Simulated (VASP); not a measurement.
ZrSe2, 3 atoms in the cell. The cell holds a slab with vacuum, 3 atoms: a = 3.591 Å, b = 3.591 Å, c = 32.000 Å, α = 90.00°, β = 90.00°, γ = 120.00°. 

| Property | Result |
| --- | --- |
| Program | VASP 6.6.1 |
| Task | single point |
| Functional | PBE |
| Dispersion | D3(BJ) |
| Potentials or basis | VASP PAW PBE potentials, release 64 (Zr_sv, Se) |
| Cutoff | 400 eV |
| k mesh | 9 × 9 × 1 |
| Occupations | gaussian, width 0.02 eV |
| Spin | no spin polarisation |
| Dipole correction | yes |
| Further INCAR settings | ALGO = Normal; EDIFF = 1e-06; NBANDS = 19; NELMDL = -8 |

Potentials or basis: VASP PAW PBE potentials, release 64 (Zr_sv, Se).

Launch:

```sh
$ cat potpaw_PBE.64/Zr_sv/POTCAR potpaw_PBE.64/Se/POTCAR > POTCAR
$ mpirun -np 1 vasp_std > vasp.out
```

Hardware: 1 thread of Intel Xeon 8259CL (shared host).

Problem. Estimate the wall time of this run.

Solution. It took 3.4 min on 1 thread of Intel Xeon 8259CL (shared host), peak memory 0.37 GiB. Counts: scf iterations 25, k points 12.
